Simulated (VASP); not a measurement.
# GaN in VASP: single point with LDA

Aim: the single point of GaN with LDA.

Program: VASP 6.6.1. These are calculated values, not measurements. Logs are shortened: lines on timing, memory, paths and dates and some standing lists are left out, and cuts for length are marked.

### Step 1. The cell of the first run

The cell holds a slab with vacuum, 20 atoms: a = 3.154 Å, b = 5.131 Å, c = 25.836 Å, α = 90.00°, β = 90.00°, γ = 90.00°.

### Step 2. Single point, LDA

The input, INCAR:

```
ALGO = Normal ; DIPOL = 0.5 0.5 0.500
EDIFF = 1E-6 ; ENCUT = 520
GGA_COMPAT = F ; IDIPOL = 3
ISIF = 2 ; ISMEAR = 0
LASPH = T ; LCHARG = F
LDIPOL = T ; LREAL = F
LWAVE = F ; NBANDS = 106
NELM = 120 ; NELMDL = -8
PREC = Accurate ; SIGMA = 0.03
```

The input, KPOINTS:

```
k-points
0
Gamma
  5 4 1
```

The input, POSCAR:

```
GaN
1.0
    3.1538423847      0.0000000000      0.0000000000
    0.0000000000      5.1311730335      0.0000000000
    0.0000000000      0.0000000000     25.8356091976
Ga N
10 10
Direct
    0.5000000000     -0.0273212253      0.2815067497
    1.0000000000      0.5058048755      0.3026222283
    1.0000000000     -0.0017605881      0.3784398883
    0.5000000000      0.5040534931      0.4113165164
    0.5000000000      0.0016937096      0.4828150910
    1.0000000000      0.5016936035      0.5171849083
    1.0000000000      0.0040529621      0.5886834771
    0.5000000000      0.4982387601      0.6215601232
    0.5000000000      0.0058040462      0.6973777521
    0.0000000000      0.4726778216      0.7184932466
    0.5000000000      0.6262247940      0.2724101528
    1.0000000000      0.1307244347      0.3057381803
    1.0000000000      0.6240788650      0.3767631017
    0.5000000000      0.1261699520      0.4119620451
    0.5000000000      0.6253347936      0.4824828812
    1.0000000000      0.1253346773      0.5175171268
    1.0000000000      0.6261694116      0.5880379781
    0.5000000000      0.1240782021      0.6232368759
    0.5000000000      0.6307235868      0.6942618653
    0.0000000000      0.1262238245      0.7275898119
```

Potentials or basis: VASP PAW LDA potentials, release 64 (Ga_d, N).

Started as:

```console
$ cat potpaw_LDA.64/Ga_d/POTCAR potpaw_LDA.64/N/POTCAR > POTCAR
$ mpirun -np 1 vasp_std > vasp.out
```

OUTCAR:

```text
EDIFF = 1E-6
   ENCUT = 520
   ISIF = 2
   ISMEAR = 0
   LASPH = T
   LREAL = F
   NELM = 120
   NELMDL = -8
   PREC = Accurate

 ion  position               nearest neighbor table
   1  0.500  0.973  0.282-  11 1.79  12 1.88  12 1.88   2 2.92   2 2.92
   2  0.000  0.506  0.303-  11 1.86  11 1.86  12 1.93  13 2.01   1 2.92   1 2.92
   3  0.000  0.998  0.378-  14 1.92  14 1.92  13 1.92  12 2.00
   4  0.500  0.504  0.411-  13 1.91  13 1.91  14 1.94  15 1.94
   5  0.500  0.002  0.483-  16 1.92  16 1.92  15 1.93  14 1.94
   6  0.000  0.502  0.517-  15 1.92  15 1.92  16 1.93  17 1.94
   7  0.000  0.004  0.589-  18 1.91  18 1.91  17 1.94  16 1.94
   8  0.500  0.498  0.622-  17 1.92  17 1.92  18 1.92  19 2.00
   9  0.500  0.006  0.697-  20 1.86  20 1.86  19 1.93  18 2.01  10 2.92  10 2.92
  10  0.000  0.473  0.718-  20 1.79  19 1.88  19 1.88   9 2.92   9 2.92
  11  0.500  0.626  0.272-   1 1.79   2 1.86   2 1.86
  12  0.000  0.131  0.306-   1 1.88   1 1.88   2 1.93   3 2.00
  13  0.000  0.624  0.377-   4 1.91   4 1.91   3 1.92   2 2.01
  14  0.500  0.126  0.412-   3 1.92   3 1.92   5 1.94   4 1.94
  15  0.500  0.625  0.482-   6 1.92   6 1.92   5 1.93   4 1.94
  16  0.000  0.125  0.518-   5 1.92   5 1.92   6 1.93   7 1.94
  17  0.000  0.626  0.588-   8 1.92   8 1.92   6 1.94   7 1.94
  18  0.500  0.124  0.623-   7 1.91   7 1.91   8 1.92   9 2.01
  19  0.500  0.631  0.694-  10 1.88  10 1.88   9 1.93   8 2.00
  20  0.000  0.126  0.728-  10 1.79   9 1.86   9 1.86

  LATTYP: Found a simple orthorhombic cell.
 ALAT       =     3.1538423847
 B/A-ratio  =     1.6269592477
 C/A-ratio  =     8.1917883160

  Lattice vectors:

 A1 = (   3.1538423847,   0.0000000000,   0.0000000000)
 A2 = (   0.0000000000,   5.1311730335,   0.0000000000)
 A3 = (   0.0000000000,   0.0000000000,  25.8356091976)

Analysis of symmetry for initial positions (statically):
=====================================================================
 Subroutine PRICEL returns:
 Original cell was already a primitive cell.

 Routine SETGRP: Setting up the symmetry group for a
 simple orthorhombic supercell.

 Subroutine GETGRP returns: Found  4 space group operations
 (whereof  2 operations were pure point group operations)
 out of a pool of  8 trial point group operations.

The static configuration has the point symmetry C_1h.
 The point group associated with its full space group is C_2v.

Analysis of symmetry for dynamics (positions and initial velocities):
=====================================================================
 Subroutine PRICEL returns:
 Original cell was already a primitive cell.

 Routine SETGRP: Setting up the symmetry group for a
 simple orthorhombic supercell.

 Subroutine GETGRP returns: Found  4 space group operations
 (whereof  2 operations were pure point group operations)
 out of a pool of  8 trial point group operations.

The dynamic configuration has the point symmetry C_1h.
 The point group associated with its full space group is C_2v.

 Subroutine INISYM returns: Found  4 space group operations
 (whereof  2 operations are pure point group operations),
 and found     1 'primitive' translations

----------------------------------------------------------------------------------------

                                     Primitive cell

  volume of cell :     418.0954

  direct lattice vectors                    reciprocal lattice vectors
     3.153842385  0.000000000  0.000000000     0.317073550  0.000000000  0.000000000
     0.000000000  5.131173033  0.000000000     0.000000000  0.194887211  0.000000000
     0.000000000  0.000000000 25.835609198     0.000000000  0.000000000  0.038706267

  length of vectors
     3.153842385  5.131173033 25.835609198     0.317073550  0.194887211  0.038706267

  position of ions in fractional coordinates (direct lattice)
     0.500000000  0.972678775  0.281506750
     0.000000000  0.505804875  0.302622228
     0.000000000  0.998239412  0.378439888
     0.500000000  0.504053493  0.411316516
     0.500000000  0.001693710  0.482815091
     0.000000000  0.501693604  0.517184908
[... 12 lines left out ...]
     0.500000000  0.630723587  0.694261865
     0.000000000  0.126223825  0.727589812

  ion indices of the primitive-cell ions
   primitive index   ion index
                 1           1
                 2           2
                 3           3
                 4           4
                 5           5
                 6           6
[... 12 lines left out ...]
                19          19
                20          20

----------------------------------------------------------------------------------------

 KPOINTS: k-points

Automatic generation of k-mesh.
 Grid dimensions read from file:
 generate k-points for:    5    4    1

 Generating k-lattice:

  Cartesian coordinates                     Fractional coordinates (reciprocal lattice)
     0.063414710  0.000000000  0.000000000     0.200000000  0.000000000  0.000000000
     0.000000000  0.048721803  0.000000000     0.000000000  0.250000000  0.000000000
     0.000000000  0.000000000  0.038706267     0.000000000  0.000000000  1.000000000

  Length of vectors
     0.063414710  0.048721803  0.038706267

  Shift w.r.t. Gamma in fractional coordinates (k-lattice)
     0.000000000  0.000000000  0.000000000

 Subroutine IBZKPT returns following result:
 ===========================================

 Found      9 irreducible k-points:

 Following reciprocal coordinates:
            Coordinates               Weight
  0.000000  0.000000  0.000000      1.000000
  0.200000  0.000000  0.000000      2.000000
  0.400000  0.000000  0.000000      2.000000
  0.000000  0.250000  0.000000      2.000000
  0.200000  0.250000  0.000000      4.000000
  0.400000  0.250000  0.000000      4.000000
  0.000000  0.500000  0.000000      1.000000
  0.200000  0.500000  0.000000      2.000000
  0.400000  0.500000  0.000000      2.000000
   k-points           NKPTS =      9   k-points in BZ     NKDIM =      9   number of bands    NBANDS=    106
   number of dos      NEDOS =    301   number of ions     NIONS =     20
   total plane-waves  NPLWV = 184320
   dimension x,y,z NGX =    24 NGY =   40 NGZ =  192
   dimension x,y,z NGXF=    48 NGYF=   80 NGZF=  384
   ions per type =              10  10
   NGX,Y,Z   is equivalent  to a cutoff of  12.65, 12.96, 12.35 a.u.
   NGXF,Y,Z  is equivalent  to a cutoff of  25.30, 25.92, 24.71 a.u.
 SYSTEM =  unknown system
   PREC   = accura    normal or accurate (medium, high low for compatibility)
   ISTART =      0    job   : 0-new  1-cont  2-samecut
   ICHARG =      2    charge: 1-file 2-atom 10-const
   ISPIN  =      1    spin polarized calculation?
   LNONCOLLINEAR =      F non collinear calculations
   LSORBIT =      F    spin-orbit coupling
   LASPH  =      T    aspherical Exc in radial PAW
   ENCUT  =  520.0 eV  38.22 Ry    6.18 a.u.   5.86  9.54 48.04*2*pi/ulx,y,z
   NELM   =    120;   NELMIN=  2; NELMDL= -8     # of ELM steps
   EDIFF  = 0.1E-05   stopping-criterion for ELM
   LREAL  =      F    real-space projection
   EDIFFG = 0.1E-04   stopping-criterion for IOM
   NSW    =      0    number of steps for IOM
   IBRION =     -1    ionic relax: 0-MD 1-quasi-New 2-CG
   NFREE  =      0    steps in history (QN), initial steepest desc. (CG)
   ISIF   =      2    stress and relaxation
   ISYM   =      2    0-nonsym 1-usesym 2-fastsym
   POTIM  = 0.5000    time-step for ionic-motion
   TEBEG  =    0.0;   TEEND  =   0.0 temperature during run
   PSTRESS=    0.0 pullay stress
   NELECT =     180.0000    total number of electrons
   NUPDOWN=      -1.0000    fix difference up-down
   EMIN   =  10.00;   EMAX   =-10.00  energy-range for DOS
   EFERMI =   0.00;   METHOD = LEGACY
   ISMEAR =     0;   SIGMA  =   0.03  broadening in eV -4-tet -1-fermi 0-gaus
   EFERMI_NEDOS =   21; number of points for ismear=-14 and -15
   IALGO  =     38    algorithm
   IMIX   =      4    mixing-type and parameters
     AMIX     =   0.40;   BMIX     =  1.00
     AMIX_MAG =   1.60;   BMIX_MAG =  1.00
  volume/ion in A,a.u.               =      20.90       141.07
  Fermi-wavevector in a.u.,A,eV,Ry     =   1.236158  2.335999 20.790871  1.528086
  Thomas-Fermi vector in A             =   2.370778
   LORBIT       =      0    0 simple, 1 ext, 2 COOP (PROOUT), +10 PAW based schemes
   GGA     = CA    functional components
   LHFCALC =     F    Hartree Fock is set to
   AEXX    =    0.0000 exact exchange contribution
   IVDW    =     0    specifies the selected vdW correction
   LEPSILON=     F    determine dielectric tensor
   LRPA    =     F    only Hartree local field effects (RPA)
 non-spin polarized calculation
 Gauss-broadening in eV      SIGMA  =   0.03
  energy-cutoff  :      520.00
  volume of cell :      418.10
 maximum number of plane-waves:     11292
 NGX is ok and might be reduce to    24
   NGX = 11   NGY = 19   NGZ = 97

 number of electron     179.9999934 magnetization

 dipolmoment           0.000000      0.000000      0.000014 electrons x Angstroem

 Free energy of the ion-electron system (eV)
  ---------------------------------------------------
  ext. energy  EPLUGINS =         0.00000000
  ---------------------------------------------------
  free energy    TOTEN  =      -135.48322652 eV

  energy without entropy =     -135.48322652  energy(sigma->0) =     -135.48322652

 E-fermi :   0.2390     XC(G=0):  -7.0587

 val. band max:        0.0937872362   @ k =   0.0000   0.0000   0.0000
 cond. band min:       1.8700380539   @ k =   0.0000   0.0000   0.0000
 fundamental gap:      1.7762508177
 Fermi energy:         0.2390031484

 k-point     1 :       0.0000    0.0000    0.0000
  band No.  band energies     occupation
      1     -16.1478      2.00000
      2     -16.0298      2.00000
      3     -15.7825      2.00000
      4     -15.4963      2.00000
      5     -15.2584      2.00000
      6     -15.1356      2.00000
[... 94 lines left out ...]
    101       5.8484      0.00000
    102       5.9069      0.00000

 k-point     2 :       0.2000    0.0000    0.0000
  band No.  band energies     occupation
      1     -15.8826      2.00000
      2     -15.8097      2.00000
      3     -15.6044      2.00000
      4     -15.3732      2.00000
      5     -15.1690      2.00000
      6     -15.0755      2.00000
[... 724 lines left out ...]
    101       6.4459      0.00000
    102       6.4460      0.00000

 k-point     9 :       0.4000    0.5000    0.0000
  band No.  band energies     occupation
      1     -15.4542      2.00000
      2     -15.4541      2.00000
      3     -15.1716      2.00000
      4     -15.1716      2.00000
      5     -15.0308      2.00000
      6     -15.0308      2.00000
[... 94 lines left out ...]
    101       6.3362      0.00000
    102       6.3362      0.00000
 [bands above 102 left out]

------------------------ aborting loop because EDIFF is reached ----------------------------------------

 vacuum level on the upper side and lower side of the slab       (xc-potential included)        -0.195        -0.195

  FORCE on cell =-STRESS in cart. coord.  units (eV):
  Direction    XX          YY          ZZ          XY          YZ          ZX
  --------------------------------------------------------------------------------------
  -------------------------------------------------------------------------------------
  Total        5.9102202      4.8578639      0.9944288      0.0000000      0.0000000      0.0000000
  in kB       22.6484713     18.6157514      3.8107364      0.0000000      0.0000000      0.0000000
  external PRESSURE =      15.0249864 kB  Pullay stress =       0.0000000 kB

 VOLUME and BASIS-vectors are now :
 -----------------------------------------------------------------------------
  energy-cutoff  :      520.00
  volume of cell :      418.10
      direct lattice vectors                 reciprocal lattice vectors
     3.153842385  0.000000000  0.000000000     0.317073550  0.000000000  0.000000000
     0.000000000  5.131173033  0.000000000     0.000000000  0.194887211  0.000000000
     0.000000000  0.000000000 25.835609198     0.000000000  0.000000000  0.038706267

 POSITION                                       TOTAL-FORCE (eV/Angst)
 -----------------------------------------------------------------------------------
      1.57692      4.99098      7.27290         0.000000      0.044960     -0.041730
      0.00000      2.59537      7.81843         0.000000     -0.001571      0.049845
      0.00000      5.12214      9.77723         0.000000      0.011487     -0.018857
      1.57692      2.58639     10.62661         0.000000     -0.006096      0.005631
      1.57692      0.00869     12.47382         0.000000     -0.000991     -0.003719
      0.00000      2.57428     13.36179         0.000000     -0.000991      0.003719
[... 12 lines left out ...]
      1.57692      3.23635     17.93668         0.000000      0.015406     -0.004350
      0.00000      0.64768     18.79773         0.000000     -0.048203      0.073757
 -----------------------------------------------------------------------------------
    total drift:                                0.000000     -0.007301      0.003309

  FREE ENERGIE OF THE ION-ELECTRON SYSTEM (eV)
  ---------------------------------------------------
  free  energy   TOTEN  =      -135.4832265199 eV

  energy  without entropy=     -135.4832265199  energy(sigma->0) =     -135.48322652

 vacuum level on the upper side and lower side of the slab         5.944         5.944
```

It took 22 min on 1 thread of Oxide Virtual Turin-like, shared host; peak memory 0.46 GiB.

Results:

| Quantity | Value |
| --- | --- |
| Free energy | -135.4832 eV |
| Largest force | 0.088 eV/Å |
| Band gap on the k mesh | 1.78 eV |

Forces on the atoms (eV/Å):
```
Ga   0.000  0.045 -0.042
Ga   0.000 -0.002  0.050
Ga   0.000  0.011 -0.019
Ga   0.000 -0.006  0.006
Ga   0.000 -0.001 -0.004
Ga   0.000 -0.001  0.004
Ga   0.000 -0.006 -0.006
Ga   0.000  0.011  0.019
Ga   0.000 -0.002 -0.050
Ga   0.000  0.045  0.042
N    0.000 -0.048 -0.074
N    0.000  0.015  0.004
N    0.000 -0.020 -0.044
N    0.000  0.008  0.000
N    0.000 -0.003 -0.012
N    0.000 -0.003  0.012
N    0.000  0.008  0.000
N    0.000 -0.020  0.044
N    0.000  0.015 -0.004
N    0.000 -0.048  0.074
```
